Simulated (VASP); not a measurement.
# CdF2 (Fm-3m) in VASP: further runs

CdF2 is run at these levels: r2SCAN, revPBE+D4, PBEsol; tasks: single point, relaxation of cell and atoms.

All numbers are computed with VASP 6.6.1; they aren't measurements. Logs are shortened: lines on timing, memory, paths and dates and some standing lists are left out, and cuts for length are marked.

## 1. The cell of the first run

It takes space group Fm-3m (No. 225, cubic). The conventional cell has a = 5.388 Å, b = 5.388 Å, c = 5.388 Å, α = 90.00°, β = 90.00°, γ = 90.00°. Within 3.1 Å of Cd (site symmetry m-3m) lie 8 F at 2.33 Å. F (site symmetry -43m) has 4 Cd at 2.33 Å and 6 F at 2.69 Å within 3.1 Å.

## 2. Single point, r2SCAN

Contents of POSCAR:

```
CdF2
1.0
    0.0000000000      2.6940000000      2.6940000000
    2.6940000000      0.0000000000      2.6940000000
    2.6940000000      2.6940000000      0.0000000000
Cd F
1 2
Direct
    0.0000000000      0.0000000000      0.0000000000
    0.7500000000      0.7500000000      0.7500000000
    0.2500000000      0.2500000000      0.2500000000
```

Contents of INCAR.step1:

```
SYSTEM = CdF2
ALGO     = Normal         ! electronic algorithm
EDIFF    = 1E-5           ! SCF threshold, eV
ENCUT    = 770            ! plane-wave cutoff, eV
GGA      = PE             ! functional
GGA_COMPAT= .FALSE.      
ISMEAR   = -1             ! smearing method
LASPH    = .TRUE.         ! aspherical terms in the spheres
LCHARG   = .FALSE.        ! write CHGCAR
LREAL    = .FALSE.        ! projectors in reciprocal space
LWAVE    = .TRUE.         ! write WAVECAR
NBANDS   = 24             ! bands
NELM     = 120            ! most SCF steps
PREC     = Accurate       ! precision mode
SIGMA    = 0.05           ! smearing width, eV
```

Contents of INCAR.step2:

```
SYSTEM = CdF2
ALGO     = Normal         ! electronic algorithm
EDIFF    = 1E-6           ! SCF threshold, eV
ENCUT    = 770            ! plane-wave cutoff, eV
GGA_COMPAT= .FALSE.      
ISIF     = 2              ! what is computed and relaxed
ISMEAR   = -1             ! smearing method
ISTART   = 1            
LASPH    = .TRUE.         ! aspherical terms in the spheres
LCHARG   = .FALSE.        ! write CHGCAR
LMIXTAU  = .TRUE.       
LREAL    = .FALSE.        ! projectors in reciprocal space
LWAVE    = .FALSE.        ! write WAVECAR
METAGGA  = R2SCAN         ! meta-GGA
NBANDS   = 24             ! bands
NELM     = 120            ! most SCF steps
PREC     = Accurate       ! precision mode
SIGMA    = 0.05           ! smearing width, eV
```

Contents of KPOINTS:

```
k-points
0
G
  9 9 9
  0 0 0
```

Potentials or basis: VASP PAW PBE potentials, release 64 (Cd_sv_GW, F).

Started as:

```bash
cat potpaw_PBE.64/Cd_sv_GW/POTCAR potpaw_PBE.64/F/POTCAR > POTCAR
cp INCAR.step1 INCAR
mpirun -np 1 vasp_std > vasp.out
cp INCAR.step2 INCAR
mpirun -np 1 vasp_std > vasp.out
```

OUTCAR:

```text
SYSTEM = CdF2
   EDIFF = 1E-6
   ENCUT = 770
   ISIF = 2
   ISMEAR = -1
   ISTART = 1
   LASPH = .TRUE.
   LREAL = .FALSE.
   METAGGA = R2SCAN
   NELM = 120
   PREC = Accurate

 ion  position               nearest neighbor table
   1  0.000  0.000  0.000-
   2  0.750  0.750  0.750-
   3  0.250  0.250  0.250-

  LATTYP: Found a face centered cubic cell.
 ALAT       =     5.3880000000

  Lattice vectors:

 A1 = (   0.0000000000,   2.6940000000,   2.6940000000)
 A2 = (   2.6940000000,   0.0000000000,   2.6940000000)
 A3 = (   2.6940000000,   2.6940000000,   0.0000000000)

Analysis of symmetry for initial positions (statically):
=====================================================================
 Subroutine PRICEL returns:
 Original cell was already a primitive cell.

 Routine SETGRP: Setting up the symmetry group for a
 face centered cubic supercell.

 Subroutine GETGRP returns: Found 48 space group operations
 (whereof 48 operations were pure point group operations)
 out of a pool of 48 trial point group operations.

The static configuration has the point symmetry O_h .

Analysis of symmetry for dynamics (positions and initial velocities):
=====================================================================
 Subroutine PRICEL returns:
 Original cell was already a primitive cell.

 Routine SETGRP: Setting up the symmetry group for a
 face centered cubic supercell.

 Subroutine GETGRP returns: Found 48 space group operations
 (whereof 48 operations were pure point group operations)
 out of a pool of 48 trial point group operations.

The dynamic configuration has the point symmetry O_h .

 Subroutine INISYM returns: Found 48 space group operations
 (whereof 48 operations are pure point group operations),
 and found     1 'primitive' translations

----------------------------------------------------------------------------------------

                                     Primitive cell

  volume of cell :      39.1041

  direct lattice vectors                    reciprocal lattice vectors
     0.000000000  2.694000000  2.694000000    -0.185597624  0.185597624  0.185597624
     2.694000000  0.000000000  2.694000000     0.185597624 -0.185597624  0.185597624
     2.694000000  2.694000000  0.000000000     0.185597624  0.185597624 -0.185597624

  length of vectors
     3.809891337  3.809891337  3.809891337     0.321464515  0.321464515  0.321464515

  position of ions in fractional coordinates (direct lattice)
     0.000000000  0.000000000  0.000000000
     0.750000000  0.750000000  0.750000000
     0.250000000  0.250000000  0.250000000

  ion indices of the primitive-cell ions
   primitive index   ion index
                 1           1
                 2           2
                 3           3

----------------------------------------------------------------------------------------

 KPOINTS: k-points

Automatic generation of k-mesh.
 Grid dimensions read from file:
 generate k-points for:    9    9    9

 Generating k-lattice:

  Cartesian coordinates                     Fractional coordinates (reciprocal lattice)
    -0.020621958  0.020621958  0.020621958     0.111111111  0.000000000  0.000000000
     0.020621958 -0.020621958  0.020621958     0.000000000  0.111111111  0.000000000
     0.020621958  0.020621958 -0.020621958     0.000000000  0.000000000  0.111111111

  Length of vectors
     0.035718279  0.035718279  0.035718279

  Shift w.r.t. Gamma in fractional coordinates (k-lattice)
     0.000000000  0.000000000  0.000000000

 Subroutine IBZKPT returns following result:
 ===========================================

 Found     35 irreducible k-points:

 Following reciprocal coordinates:
            Coordinates               Weight
  0.000000  0.000000  0.000000      1.000000
  0.111111  0.000000  0.000000      8.000000
  0.222222  0.000000  0.000000      8.000000
  0.333333  0.000000  0.000000      8.000000
  0.444444  0.000000  0.000000      8.000000
  0.111111  0.111111  0.000000      6.000000
[... 16 lines left out ...]
 -0.333333  0.333333  0.000000     12.000000
  0.444444  0.444444  0.000000      6.000000
 [... further k-points ...]
   k-points           NKPTS =     35   k-points in BZ     NKDIM =     35   number of bands    NBANDS=     24
   number of dos      NEDOS =    301   number of ions     NIONS =      3
   total plane-waves  NPLWV =  46656
   dimension x,y,z NGX =    36 NGY =   36 NGZ =   36
   dimension x,y,z NGXF=    72 NGYF=   72 NGZF=   72
   ions per type =               1   2
   NGX,Y,Z   is equivalent  to a cutoff of  15.71, 15.71, 15.71 a.u.
   NGXF,Y,Z  is equivalent  to a cutoff of  31.42, 31.42, 31.42 a.u.
 SYSTEM =  CdF2
   PREC   = accura    normal or accurate (medium, high low for compatibility)
   ISTART =      1    job   : 0-new  1-cont  2-samecut
   ICHARG =      0    charge: 1-file 2-atom 10-const
   ISPIN  =      1    spin polarized calculation?
   LNONCOLLINEAR =      F non collinear calculations
   LSORBIT =      F    spin-orbit coupling
   LASPH  =      T    aspherical Exc in radial PAW
   ENCUT  =  770.0 eV  56.59 Ry    7.52 a.u.   8.62  8.62  8.62*2*pi/ulx,y,z
   NELM   =    120;   NELMIN=  2; NELMDL=  0     # of ELM steps
   EDIFF  = 0.1E-05   stopping-criterion for ELM
   LREAL  =      F    real-space projection
   EDIFFG = 0.1E-04   stopping-criterion for IOM
   NSW    =      0    number of steps for IOM
   IBRION =     -1    ionic relax: 0-MD 1-quasi-New 2-CG
   NFREE  =      0    steps in history (QN), initial steepest desc. (CG)
   ISIF   =      2    stress and relaxation
   ISYM   =      2    0-nonsym 1-usesym 2-fastsym
   POTIM  = 0.5000    time-step for ionic-motion
   TEBEG  =    0.0;   TEEND  =   0.0 temperature during run
   PSTRESS=    0.0 pullay stress
   NELECT =      34.0000    total number of electrons
   NUPDOWN=      -1.0000    fix difference up-down
   EMIN   =  10.00;   EMAX   =-10.00  energy-range for DOS
   EFERMI =   0.00;   METHOD = LEGACY
   ISMEAR =    -1;   SIGMA  =   0.05  broadening in eV -4-tet -1-fermi 0-gaus
   EFERMI_NEDOS =   21; number of points for ismear=-14 and -15
   IALGO  =     38    algorithm
   IMIX   =      4    mixing-type and parameters
     AMIX     =   0.40;   BMIX     =  1.00
     AMIX_MAG =   1.60;   BMIX_MAG =  1.00
  volume/ion in A,a.u.               =      13.03        87.96
  Fermi-wavevector in a.u.,A,eV,Ry     =   1.562525  2.952743 33.218397  2.441483
  Thomas-Fermi vector in A             =   2.665430
   LORBIT       =      0    0 simple, 1 ext, 2 COOP (PROOUT), +10 PAW based schemes
   METAGGA = R2SCAN    functional components
   LHFCALC =     F    Hartree Fock is set to
   AEXX    =    0.0000 exact exchange contribution
   IVDW    =     0    specifies the selected vdW correction
   LEPSILON=     F    determine dielectric tensor
   LRPA    =     F    only Hartree local field effects (RPA)
 non-spin polarized calculation
  energy-cutoff  :      770.00
  volume of cell :       39.10
 maximum number of plane-waves:      1917
   NGX = 17   NGY = 17   NGZ = 17

 number of electron      33.9999995 magnetization

 Free energy of the ion-electron system (eV)
  ---------------------------------------------------
  ext. energy  EPLUGINS =         0.00000000
  ---------------------------------------------------
  free energy    TOTEN  =       -33.84562413 eV

  energy without entropy =      -33.84562413  energy(sigma->0) =      -33.84562413

 E-fermi :   1.4964     XC(G=0): -11.2070

 val. band max:        0.0434163333   @ k =  -0.3333   0.4444   0.2222
 cond. band min:       3.8618001873   @ k =   0.0000   0.0000   0.0000
 fundamental gap:      3.8183838540
 Fermi energy:         1.4964339030

 k-point     1 :       0.0000    0.0000    0.0000
  band No.  band energies     occupation
      1    -100.9085      2.00000
      2     -61.1071      2.00000
      3     -61.1071      2.00000
      4     -61.1071      2.00000
      5     -21.8498      2.00000
      6     -20.7904      2.00000
[... 16 lines left out ...]
     23      20.9749      0.00000
     24      20.9749      0.00000

 k-point     2 :       0.1111    0.0000    0.0000
  band No.  band energies     occupation
      1    -100.9084      2.00000
      2     -61.1074      2.00000
      3     -61.1072      2.00000
      4     -61.1072      2.00000
      5     -21.8121      2.00000
      6     -20.8239      2.00000
[... 16 lines left out ...]
     23      20.6160      0.00000
     24      20.6160      0.00000

 k-point     3 :       0.2222    0.0000    0.0000
  band No.  band energies     occupation
      1    -100.9084      2.00000
      2     -61.1082      2.00000
      3     -61.1073      2.00000
      4     -61.1073      2.00000
      5     -21.7074      2.00000
      6     -20.9168      2.00000
[... 16 lines left out ...]
     23      19.9646      0.00000
     24      20.2305      0.00000

 k-point     4 :       0.3333    0.0000    0.0000
  band No.  band energies     occupation
      1    -100.9084      2.00000
      2     -61.1089      2.00000
      3     -61.1074      2.00000
      4     -61.1074      2.00000
      5     -21.5577      2.00000
      6     -21.0510      2.00000
[... 16 lines left out ...]
     23      19.4208      0.00000
     24      20.0861      0.00000

 k-point     5 :       0.4444    0.0000    0.0000
  band No.  band energies     occupation
      1    -100.9084      2.00000
      2     -61.1095      2.00000
      3     -61.1075      2.00000
      4     -61.1075      2.00000
      5     -21.3910      2.00000
      6     -21.2064      2.00000
[... 451 lines left out ...]
 k-point    22 :      -0.4444    0.3333    0.0000
  band No.  band energies     occupation
      1    -100.9083      2.00000
      2     -61.1092      2.00000
      3     -61.1084      2.00000
      4     -61.1079      2.00000
      5     -21.3582      2.00000
      6     -21.2018      2.00000
[... 16 lines left out ...]
     23      21.5203      0.00000
     24      21.8921      0.00000

 k-point    23 :      -0.3333    0.3333    0.0000
  band No.  band energies     occupation
      1    -100.9083      2.00000
      2     -61.1088      2.00000
      3     -61.1088      2.00000
      4     -61.1078      2.00000
      5     -21.2922      2.00000
      6     -21.2737      2.00000
[... 16 lines left out ...]
     23      20.3266      0.00000
     24      22.6602      0.00000

 k-point    24 :       0.4444    0.4444    0.0000
  band No.  band energies     occupation
      1    -100.9083      2.00000
      2     -61.1095      2.00000
      3     -61.1080      2.00000
      4     -61.1080      2.00000
      5     -21.4191      2.00000
      6     -21.1361      2.00000
[... 16 lines left out ...]
     23      20.7214      0.00000
     24      22.0644      0.00000

 [... further k-points ...]

------------------------ aborting loop because EDIFF is reached ----------------------------------------

  FORCE on cell =-STRESS in cart. coord.  units (eV):
  Direction    XX          YY          ZZ          XY          YZ          ZX
  --------------------------------------------------------------------------------------
  -------------------------------------------------------------------------------------
  Total       -0.0962575     -0.0962575     -0.0962575     -0.0000000     -0.0000000      0.0000000
  in kB       -3.9438677     -3.9438677     -3.9438677     -0.0000000     -0.0000000      0.0000000
  external PRESSURE =      -3.9438677 kB  Pullay stress =       0.0000000 kB

 VOLUME and BASIS-vectors are now :
 -----------------------------------------------------------------------------
  energy-cutoff  :      770.00
  volume of cell :       39.10
      direct lattice vectors                 reciprocal lattice vectors
     0.000000000  2.694000000  2.694000000    -0.185597624  0.185597624  0.185597624
     2.694000000  0.000000000  2.694000000     0.185597624 -0.185597624  0.185597624
     2.694000000  2.694000000  0.000000000     0.185597624  0.185597624 -0.185597624

 POSITION                                       TOTAL-FORCE (eV/Angst)
 -----------------------------------------------------------------------------------
      0.00000      0.00000      0.00000         0.000000     -0.000000     -0.000000
      4.04100      4.04100      4.04100        -0.000000      0.000000      0.000000
      1.34700      1.34700      1.34700        -0.000000     -0.000000      0.000000
 -----------------------------------------------------------------------------------
    total drift:                               -0.000000      0.000000      0.000000

  FREE ENERGIE OF THE ION-ELECTRON SYSTEM (eV)
  ---------------------------------------------------
  free  energy   TOTEN  =       -33.8456241345 eV

  energy  without entropy=      -33.8456241345  energy(sigma->0) =      -33.84562413
```

Wall time 4.8 min (1 thread of Intel Xeon Platinum 8375C at 2.90GHz (Ice Lake), shared host); peak memory 0.26 GiB.

What came out:

```yaml
Free_energy: -33.8456 eV
Pressure: -0.4 GPa
Band_gap_on_the_k_mesh: 3.82 eV (least direct gap 4.31 eV)
```

Levels at points of the mesh, in eV from the valence-band top:
```csv
k point,band 14,band 15,band 16,band 17,band 18,band 19,band 20,band 21
"(0.00, 0.00, 0.00)",-0.96,-0.49,-0.49,-0.49,3.82,13.64,13.64,13.64
```

Caveat: the PAW data sets were made with another functional, which shifts forces and pressure a little; an odd mesh through Γ misses points on the zone boundary, where band edges can lie. r2SCAN opens gaps a little over a GGA but as a rule still falls short of measured ones.

## 3. Relaxation of cell and atoms, revPBE+D4, non-collinear spin, zero start, spin-orbit coupling

Contents of INCAR:

```
SYSTEM = CdF2
ALGO = Normal
EDIFF = 1E-6
EDIFFG = -0.01
ENCUT = 600
GGA = RE
GGA_COMPAT = .FALSE.
IBRION = 2
ISIF = 3
ISMEAR = -1
IVDW = 13
LASPH = .TRUE.
LCHARG = .FALSE.
LORBIT = 11
LORBMOM = .TRUE.
LREAL = .FALSE.
LSORBIT = .TRUE.
LWAVE = .FALSE.
MAGMOM = 0 0 0 0 0 0 0 0 0
NELM = 150
NSW = 60
PREC = Accurate
SIGMA = 0.05
```

Contents of KPOINTS:

```
k-points
0
G
  7 7 7
  0 0 0
```

POSCAR is that of step 2.

Potentials or basis: VASP PAW PBE potentials, release 64 (Cd, F).

Started as:

```bash
cat potpaw_PBE.64/Cd/POTCAR potpaw_PBE.64/F/POTCAR > POTCAR
mpirun -np 1 vasp_ncl > vasp.out
```

It took 2.1 min on 1 thread of Intel Xeon 6975P-C (Granite Rapids), shared host; peak memory 0.3 GiB.

The run converged. Its results:

| Property | Result |
| --- | --- |
| Free energy | -11.0645 eV |
| Relaxed volume | 13.74 Å³/atom |
| Relaxed cell | a = 3.878 Å, b = 3.878 Å, c = 3.878 Å, α = 60.00°, β = 60.00°, γ = 60.00° |
| Space group after relaxing (to 0.1 Å) | Fm-3m (No. 225) |
| Energy gained by relaxing | 11.7 meV/atom |
| Ionic steps | 3 |
| Pressure after relaxing | 0.0 GPa |
| Net moment | 0.00 μB per cell |
| Valence electrons inside the program's atomic spheres | Cd 10.08; F 6.08 |
| Dispersion energy per atom | -0.331 eV |

Step by step:
```tsv
step	energy change (eV)	largest force (eV/Å)	pressure (GPa)	volume (Å³)
1	0.0000	0.0000	5.59	39.10
2	-0.0333	0.0000	-1.06	41.74
3	-0.0350	0.0000	0.02	41.23
```

Final structure:
```
Cd F
1.0
     0.00000    2.74188    2.74188
     2.74188    0.00000    2.74188
     2.74188    2.74188    0.00000
Cd F
1 2
Direct
  0.00000 0.00000 0.00000
  0.75000 0.75000 0.75000
  0.25000 0.25000 0.25000
```

Moments on the atoms (μB; x, y, z):
```
Cd  0.00 0.00 0.00
F   0.00 0.00 0.00
F   0.00 0.00 0.00
```

Caveat: the PAW data sets were made with another functional, which shifts forces and pressure a little. Zero-point motion and thermal expansion aren't in these numbers.

## 4. Single point, PBEsol

This run uses another cell than the first one, of 10.87 Å³/atom.

Contents of INCAR:

```
SYSTEM = CdF2
PREC     = Accurate       ! precision mode
ENCUT    = 520            ! plane-wave cutoff, eV
EDIFF    = 1E-6           ! SCF threshold, eV
ISMEAR   = -1             ! smearing method
SIGMA    = 0.05           ! smearing width, eV
LREAL    = .False.        ! projectors in reciprocal space
LASPH    = .True.         ! aspherical terms in the spheres
NELM     = 60             ! most SCF steps
ALGO     = Normal         ! electronic algorithm
ISIF     = 2              ! what is computed and relaxed
LWAVE    = .False.        ! write WAVECAR
LCHARG   = .False.        ! write CHGCAR
GGA      = PS             ! functional
NBANDS   = 20             ! bands
```

Contents of KPOINTS:

```
regular mesh
0
Gamma
  9 9 9
  0 0 0
```

Contents of POSCAR:

```
CdF2
1.0
    0.0000000000      2.5360340681      2.5360340681
    2.5360340681      0.0000000000      2.5360340681
    2.5360340681      2.5360340681      0.0000000000
Cd F
1 2
Direct
    0.0000000000      0.0000000000      0.0000000000
    0.7500000000      0.7500000000      0.7500000000
    0.2500000000      0.2500000000      0.2500000000
```

Started as:

```bash
cat potpaw_PBE.64/Cd/POTCAR potpaw_PBE.64/F/POTCAR > POTCAR
mpirun -np 1 vasp_std > vasp.out
```

It took 15 s on 1 thread of Intel Xeon Platinum 8488C (Sapphire Rapids), shared host; peak memory 0.15 GiB.

Results (log left out):

```yaml
Free_energy: -11.0194 eV
Pressure: 32.2 GPa
Band_gap_on_the_k_mesh: 3.56 eV (least direct gap 3.73 eV)
```

Levels at points of the mesh, in eV from the valence-band top:
```csv
k point,band 11,band 12,band 13,band 14,band 15,band 16
"(0.00, 0.00, 0.00)",-0.17,-0.17,-0.17,3.56,13.26,13.26
```

Caveat: the cell stands under pressure; the PAW data sets were made with another functional, which shifts forces and pressure a little; an odd mesh through Γ misses points on the zone boundary, where band edges can lie.

(Part 1 of 2 ends here.)
